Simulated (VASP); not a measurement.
# In3SbAs2 (I-4m2) in VASP: further runs

Runs on In3SbAs2. Level: PBE. Tasks: single point.

All numbers are computed with VASP 6.6.1; they aren't measurements. Logs are shortened: lines on timing, memory, paths and dates and some standing lists are left out, and cuts for length are marked.

## Step 1: The cell of the first run

Symmetry: I-4m2, No. 119, tetragonal system. Conventional cell: a = 4.439 Å, b = 4.439 Å, c = 18.799 Å, α = 90.00°, β = 90.00°, γ = 90.00°. As (site symmetry 2mm) has 4 In at 2.68 Å within 3.5 Å. In (site symmetry -4m2) has 4 As at 2.68 Å within 3.5 Å. In (site symmetry 2mm) has 2 As at 2.68 Å and 2 Sb at 2.80 Å within 3.5 Å. Within 3.7 Å of Sb (site symmetry -4m2) lie 4 In at 2.80 Å.

## Step 2: Single point, PBE (30.87 Å³/atom)

INCAR

```
ALGO = Normal ; EDIFF = 1E-6
ENCUT = 520 ; GGA = PE
ISIF = 2 ; ISMEAR = -1
LASPH = T ; LCHARG = F
LREAL = F ; LWAVE = F
NBANDS = 36 ; NELM = 60
PREC = Accurate ; SIGMA = 0.02
```

KPOINTS

```
k-points
0
Gamma
  6 6 6
```

POSCAR

```
In3SbAs2
1.0
   -2.2197063833      2.2197063833      9.3994097859
    2.2197063833     -2.2197063833      9.3994097859
    2.2197063833      2.2197063833     -9.3994097859
As In Sb
2 3 1
Direct
    0.1705848531      0.1705848531      0.0000000000
    0.8294151469      0.8294151469      0.0000000000
    0.7500000000      0.2500000000      0.5000000000
    0.4089956032      0.9089956032      0.5000000000
    0.0910043968      0.5910043968      0.5000000000
    0.5000000000      0.5000000000      0.0000000000
```

Potentials or basis: VASP PAW PBE potentials, release 64 (As, In_d, Sb).

Started as:

```sh
$ cat potpaw_PBE.64/As/POTCAR potpaw_PBE.64/In_d/POTCAR potpaw_PBE.64/Sb/POTCAR > POTCAR
$ mpirun -np 1 vasp_std > vasp.out
```

OUTCAR:

```text
EDIFF = 1E-6
   ENCUT = 520
   GGA = PE
   ISIF = 2
   ISMEAR = -1
   LASPH = T
   LREAL = F
   NELM = 60
   PREC = Accurate

 ion  position               nearest neighbor table
   1  0.171  0.171  0.000-   3 2.68   3 2.68   5 2.68   5 2.68
   2  0.829  0.829  0.000-   3 2.68   3 2.68   4 2.68   4 2.68
   3  0.750  0.250  0.500-   2 2.68   1 2.68   2 2.68   1 2.68
   4  0.409  0.909  0.500-   2 2.68   2 2.68   6 2.80   6 2.80
   5  0.091  0.591  0.500-   1 2.68   1 2.68   6 2.80   6 2.80
   6  0.500  0.500  0.000-   4 2.80   5 2.80   5 2.80   4 2.80

  LATTYP: Found a body centered tetragonal cell.
 ALAT       =     4.4394127666
 C/A-ratio  =     4.2345284298

  Lattice vectors:

 A1 = (  -2.2197063833,   2.2197063833,   9.3994097859)
 A2 = (   2.2197063833,  -2.2197063833,   9.3994097859)
 A3 = (   2.2197063833,   2.2197063833,  -9.3994097859)

Analysis of symmetry for initial positions (statically):
=====================================================================
 Subroutine PRICEL returns:
 Original cell was already a primitive cell.

 Routine SETGRP: Setting up the symmetry group for a
 body centered tetragonal supercell.

 Subroutine GETGRP returns: Found  8 space group operations
 (whereof  8 operations were pure point group operations)
 out of a pool of 16 trial point group operations.

The static configuration has the point symmetry D_2d.

Analysis of symmetry for dynamics (positions and initial velocities):
=====================================================================
 Subroutine PRICEL returns:
 Original cell was already a primitive cell.

 Routine SETGRP: Setting up the symmetry group for a
 body centered tetragonal supercell.

 Subroutine GETGRP returns: Found  8 space group operations
 (whereof  8 operations were pure point group operations)
 out of a pool of 16 trial point group operations.

The dynamic configuration has the point symmetry D_2d.

 Subroutine INISYM returns: Found  8 space group operations
 (whereof  8 operations are pure point group operations),
 and found     1 'primitive' translations

----------------------------------------------------------------------------------------

                                     Primitive cell

  volume of cell :     185.2472

  direct lattice vectors                    reciprocal lattice vectors
    -2.219706383  2.219706383  9.399409786     0.000000000  0.225255017  0.053194829
     2.219706383 -2.219706383  9.399409786     0.225255017  0.000000000  0.053194829
     2.219706383  2.219706383 -9.399409786     0.225255017  0.225255017  0.000000000

  length of vectors
     9.909747584  9.909747584  9.909747584     0.231450886  0.231450886  0.318558701

  position of ions in fractional coordinates (direct lattice)
     0.170584853  0.170584853  0.000000000
     0.829415147  0.829415147  0.000000000
     0.750000000  0.250000000  0.500000000
     0.408995603  0.908995603  0.500000000
     0.091004397  0.591004397  0.500000000
     0.500000000  0.500000000  0.000000000

  ion indices of the primitive-cell ions
   primitive index   ion index
                 1           1
                 2           2
                 3           3
                 4           4
                 5           5
                 6           6

----------------------------------------------------------------------------------------

 KPOINTS: k-points

Automatic generation of k-mesh.
 Grid dimensions read from file:
 generate k-points for:    6    6    6

 Generating k-lattice:

  Cartesian coordinates                     Fractional coordinates (reciprocal lattice)
     0.000000000  0.037542503  0.008865805     0.166666667 -0.000000000  0.000000000
     0.037542503  0.000000000  0.008865805    -0.000000000  0.166666667  0.000000000
     0.037542503  0.037542503  0.000000000     0.000000000  0.000000000  0.166666667

  Length of vectors
     0.038575148  0.038575148  0.053093117

  Shift w.r.t. Gamma in fractional coordinates (k-lattice)
     0.000000000  0.000000000  0.000000000

 Subroutine IBZKPT returns following result:
 ===========================================

 Found     30 irreducible k-points:

 Following reciprocal coordinates:
            Coordinates               Weight
  0.000000  0.000000  0.000000      1.000000
  0.166667  0.000000 -0.000000      8.000000
  0.333333  0.000000 -0.000000      8.000000
  0.500000  0.000000 -0.000000      4.000000
  0.166667  0.166667 -0.000000      8.000000
  0.333333  0.166667  0.000000     16.000000
[... 16 lines left out ...]
 -0.333333 -0.333333  0.166667      8.000000
 -0.166667 -0.333333  0.166667      8.000000
 [... further k-points ...]
   k-points           NKPTS =     30   k-points in BZ     NKDIM =     30   number of bands    NBANDS=     36
   number of dos      NEDOS =    301   number of ions     NIONS =      6
   total plane-waves  NPLWV = 512000
   dimension x,y,z NGX =    80 NGY =   80 NGZ =   80
   dimension x,y,z NGXF=   160 NGYF=  160 NGZF=  160
   ions per type =               2   3   1
   NGX,Y,Z   is equivalent  to a cutoff of  13.42, 13.42, 13.42 a.u.
   NGXF,Y,Z  is equivalent  to a cutoff of  26.84, 26.84, 26.84 a.u.
 SYSTEM =  unknown system
   PREC   = accura    normal or accurate (medium, high low for compatibility)
   ISTART =      0    job   : 0-new  1-cont  2-samecut
   ICHARG =      2    charge: 1-file 2-atom 10-const
   ISPIN  =      1    spin polarized calculation?
   LNONCOLLINEAR =      F non collinear calculations
   LSORBIT =      F    spin-orbit coupling
   LASPH  =      T    aspherical Exc in radial PAW
   ENCUT  =  520.0 eV  38.22 Ry    6.18 a.u.  18.43 18.43 18.43*2*pi/ulx,y,z
   NELM   =     60;   NELMIN=  2; NELMDL= -5     # of ELM steps
   EDIFF  = 0.1E-05   stopping-criterion for ELM
   LREAL  =      F    real-space projection
   EDIFFG = 0.1E-04   stopping-criterion for IOM
   NSW    =      0    number of steps for IOM
   IBRION =     -1    ionic relax: 0-MD 1-quasi-New 2-CG
   NFREE  =      0    steps in history (QN), initial steepest desc. (CG)
   ISIF   =      2    stress and relaxation
   ISYM   =      2    0-nonsym 1-usesym 2-fastsym
   POTIM  = 0.5000    time-step for ionic-motion
   TEBEG  =    0.0;   TEEND  =   0.0 temperature during run
   PSTRESS=    0.0 pullay stress
   NELECT =      54.0000    total number of electrons
   NUPDOWN=      -1.0000    fix difference up-down
   EMIN   =  10.00;   EMAX   =-10.00  energy-range for DOS
   EFERMI =   0.00;   METHOD = LEGACY
   ISMEAR =    -1;   SIGMA  =   0.02  broadening in eV -4-tet -1-fermi 0-gaus
   EFERMI_NEDOS =   21; number of points for ismear=-14 and -15
   IALGO  =     38    algorithm
   IMIX   =      4    mixing-type and parameters
     AMIX     =   0.40;   BMIX     =  1.00
     AMIX_MAG =   1.60;   BMIX_MAG =  1.00
  volume/ion in A,a.u.               =      30.87       208.35
  Fermi-wavevector in a.u.,A,eV,Ry     =   1.085481  2.051262 16.031321  1.178269
  Thomas-Fermi vector in A             =   2.221596
   LORBIT       =      0    0 simple, 1 ext, 2 COOP (PROOUT), +10 PAW based schemes
   GGA     = PE    functional components
   LHFCALC =     F    Hartree Fock is set to
   AEXX    =    0.0000 exact exchange contribution
   IVDW    =     0    specifies the selected vdW correction
   LEPSILON=     F    determine dielectric tensor
   LRPA    =     F    only Hartree local field effects (RPA)
 non-spin polarized calculation
  energy-cutoff  :      520.00
  volume of cell :      185.25
 maximum number of plane-waves:      5015
 NGX is ok and might be reduce to    80
   NGX = 37   NGY = 37   NGZ = 37

 number of electron      54.0000007 magnetization

 Free energy of the ion-electron system (eV)
  ---------------------------------------------------
  ext. energy  EPLUGINS =         0.00000000
  ---------------------------------------------------
  free energy    TOTEN  =       -22.24367507 eV

  energy without entropy =      -22.24334794  energy(sigma->0) =      -22.24351151

 E-fermi :   4.4305     XC(G=0):  -8.7850

 val. band max:        4.4280914430   @ k =   0.0000   0.0000   0.0000
 cond. band min:       4.9190591887   @ k =  -0.1667  -0.1667   0.1667
 fundamental gap:      0.4909677457
 Fermi energy:         4.4305357572

 k-point     1 :       0.0000    0.0000    0.0000
  band No.  band energies     occupation
      1     -10.1734      2.00000
      2     -10.1081      2.00000
      3     -10.0570      2.00000
      4     -10.0570      2.00000
      5     -10.0401      2.00000
      6     -10.0041      2.00000
[... 28 lines left out ...]
     35       7.9432      0.00000
     36      10.9578      0.00000

 k-point     2 :       0.1667    0.0000   -0.0000
  band No.  band energies     occupation
      1     -10.1690      2.00000
      2     -10.1096      2.00000
      3     -10.0642      2.00000
      4     -10.0541      2.00000
      5     -10.0343      2.00000
      6     -10.0108      2.00000
[... 28 lines left out ...]
     35       8.6050      0.00000
     36       9.6632      0.00000

 k-point     3 :       0.3333    0.0000   -0.0000
  band No.  band energies     occupation
      1     -10.1611      2.00000
      2     -10.1250      2.00000
      3     -10.0748      2.00000
      4     -10.0485      2.00000
      5     -10.0243      2.00000
      6     -10.0167      2.00000
[... 28 lines left out ...]
     35       9.2075      0.00000
     36       9.3175      0.00000

 k-point     4 :       0.5000    0.0000   -0.0000
  band No.  band energies     occupation
      1     -10.1558      2.00000
      2     -10.1387      2.00000
      3     -10.0807      2.00000
      4     -10.0461      2.00000
      5     -10.0209      2.00000
      6     -10.0153      2.00000
[... 28 lines left out ...]
     35       9.1785      0.00000
     36       9.2317      0.00000

 k-point     5 :       0.1667    0.1667   -0.0000
  band No.  band energies     occupation
      1     -10.1671      2.00000
      2     -10.1150      2.00000
      3     -10.0731      2.00000
      4     -10.0473      2.00000
      5     -10.0289      2.00000
      6     -10.0119      2.00000
[... 655 lines left out ...]
 k-point    22 :      -0.1667    0.5000    0.1667
  band No.  band energies     occupation
      1     -10.1620      2.00000
      2     -10.1234      2.00000
      3     -10.0745      2.00000
      4     -10.0486      2.00000
      5     -10.0267      2.00000
      6     -10.0178      2.00000
[... 28 lines left out ...]
     35       9.0954      0.00000
     36       9.6574      0.00000

 k-point    23 :      -0.3333   -0.3333    0.1667
  band No.  band energies     occupation
      1     -10.1694      2.00000
      2     -10.1105      2.00000
      3     -10.0707      2.00000
      4     -10.0467      2.00000
      5     -10.0336      2.00000
      6     -10.0165      2.00000
[... 28 lines left out ...]
     35       9.0447      0.00000
     36       9.3585      0.00000

 k-point    24 :      -0.1667   -0.3333    0.1667
  band No.  band energies     occupation
      1     -10.1717      2.00000
      2     -10.1026      2.00000
      3     -10.0642      2.00000
      4     -10.0532      2.00000
      5     -10.0381      2.00000
      6     -10.0149      2.00000
[... 28 lines left out ...]
     35       8.4595      0.00000
     36       9.5003      0.00000

 [... further k-points ...]
[... 5 lines left out ...]
  --------------------------------------------------------------------------------------
  -------------------------------------------------------------------------------------
  Total        1.7182927      1.7182927      1.6145148      0.0000000      0.0000000      0.0000000
  in kB       14.8612756     14.8612756     13.9637146      0.0000000      0.0000000      0.0000000
  external PRESSURE =      14.5620886 kB  Pullay stress =       0.0000000 kB

 VOLUME and BASIS-vectors are now :
 -----------------------------------------------------------------------------
  energy-cutoff  :      520.00
  volume of cell :      185.25
      direct lattice vectors                 reciprocal lattice vectors
    -2.219706383  2.219706383  9.399409786     0.000000000  0.225255017  0.053194829
     2.219706383 -2.219706383  9.399409786     0.225255017  0.000000000  0.053194829
     2.219706383  2.219706383 -9.399409786     0.225255017  0.225255017  0.000000000

 POSITION                                       TOTAL-FORCE (eV/Angst)
 -----------------------------------------------------------------------------------
      0.00000      0.00000      3.20679         0.000000     -0.000000      0.000034
      0.00000      0.00000     15.59203         0.000000     -0.000000     -0.000034
      0.00000      2.21971      4.69970         0.000000     -0.000000     -0.000000
      2.21971     -0.00000      7.68863        -0.000000      0.000000     -0.003449
      2.21971      0.00000      1.71078        -0.000000      0.000000      0.003449
      0.00000      0.00000      9.39941         0.000000     -0.000000      0.000000
 -----------------------------------------------------------------------------------
    total drift:                                0.000000     -0.000000     -0.000000

  FREE ENERGIE OF THE ION-ELECTRON SYSTEM (eV)
  ---------------------------------------------------
  free  energy   TOTEN  =       -22.2436750716 eV

  energy  without entropy=      -22.2433479417  energy(sigma->0) =      -22.24351151
```

Wall time 8.6 min (1 thread of Intel Xeon 6975P-C (Granite Rapids), shared host); peak memory 0.98 GiB.

What came out:

| Quantity | Value |
| --- | --- |
| Free energy | -22.2437 eV |
| Pressure | 1.5 GPa |
| Largest force | 0.003 eV/Å |
| Band gap on the k mesh | zero (filled and empty bands touch) |

Forces on the atoms (eV/Å):
```
As   0.000  0.000  0.000
As   0.000  0.000  0.000
In   0.000  0.000  0.000
In   0.000  0.000 -0.003
In   0.000  0.000  0.003
Sb   0.000  0.000  0.000
```

Levels at points of the mesh, in eV from the Fermi level:
```tsv
k point	band 25	band 26	band 27	band 28	band 29	band 30
(0.00, 0.00, 0.00)	-0.56	-0.09	0.00	0.00	1.58	1.58
(0.50, 0.00, 0.00)	-1.29	-1.01	-0.51	0.58	1.70	2.19
(0.50, 0.50, 0.00)	-2.63	-2.23	-2.21	1.45	1.71	2.84
(0.50, 0.50, 0.50)	-1.10	-0.55	-0.55	1.39	1.62	1.87
```

Caveat: semilocal functionals underestimate gaps, and a narrow one can read as zero; spin-orbit coupling is left out, which moves the levels of the heavy elements.

## Step 3: Single point, PBE

This run uses another cell than the first one, of 31.83 Å³/atom.

INCAR

```
SYSTEM = In3SbAs2
PREC = Accurate
ENCUT = 520
EDIFF = 1E-6
ISMEAR = -1
SIGMA = 0.02
LREAL = .FALSE.
LASPH = .TRUE.
NELM = 60
ALGO = Normal
ISIF = 2
LWAVE = .FALSE.
LCHARG = .FALSE.
GGA = PE
NBANDS = 36
```

KPOINTS

```
regular mesh
0
G
  6 6 6
  0 0 0
```

Changes to POSCAR since step 2:

```diff
@@ -2,5 +2,5 @@
 1.0
-   -2.2197063833      2.2197063833      9.3994097859
-    2.2197063833     -2.2197063833      9.3994097859
-    2.2197063833      2.2197063833     -9.3994097859
+   -2.2423580129      2.2423580129      9.4953287556
+    2.2423580129     -2.2423580129      9.4953287556
+    2.2423580129      2.2423580129     -9.4953287556
 As In Sb
```

Potentials or basis: VASP PAW PBE potentials, release 64 (As, In_d, Sb).

Started as:

```sh
$ cat potpaw_PBE.64/As/POTCAR potpaw_PBE.64/In_d/POTCAR potpaw_PBE.64/Sb/POTCAR > POTCAR
$ mpirun -np 1 vasp_std > vasp.out
```

Wall time 9 min (1 thread of Intel Xeon 6975P-C (Granite Rapids), shared host); peak memory 0.99 GiB.

Results (log left out):

- Free energy: -22.2702 eV
- Pressure: 0.0 GPa
- Largest force: 0.012 eV/Å
- Band gap on the k mesh: zero (filled and empty bands touch)

Forces in eV/Å, atoms in the order of the input:
```
As   0.000  0.000  0.001
As   0.000  0.000 -0.001
In   0.000  0.000  0.000
In   0.000  0.000  0.012
In   0.000  0.000 -0.012
Sb   0.000  0.000  0.000
```

Stress tensor (GPa, compression positive):
```
 0.04  0.00  0.00
 0.00  0.04  0.00
 0.00  0.00 -0.05
```

Levels at points of the mesh, in eV from the Fermi level:
```tsv
k point	band 23	band 24	band 25	band 26	band 27	band 28	band 29	band 30	band 31	band 32
(0.00, 0.00, 0.00)	-1.61	-1.61	-0.70	-0.09	0.00	0.00	1.58	1.62	2.21	2.46
(0.50, 0.00, 0.00)	-2.21	-1.26	-1.24	-0.97	-0.48	0.53	1.63	2.10	3.87	4.23
(0.50, 0.50, 0.00)	-2.56	-2.52	-2.51	-2.14	-2.11	1.50	1.71	2.78	2.87	2.94
(0.50, 0.50, 0.50)	-2.23	-1.05	-1.05	-0.52	-0.52	1.42	1.60	1.79	1.83	2.58
```

Caveat: semilocal functionals underestimate gaps, and a narrow one can read as zero; spin-orbit coupling is left out, which moves the levels of the heavy elements.

(Continued in part 2 of 2.)

The gap in the log of VASP goes by the Fermi energy; the results here count the filled bands.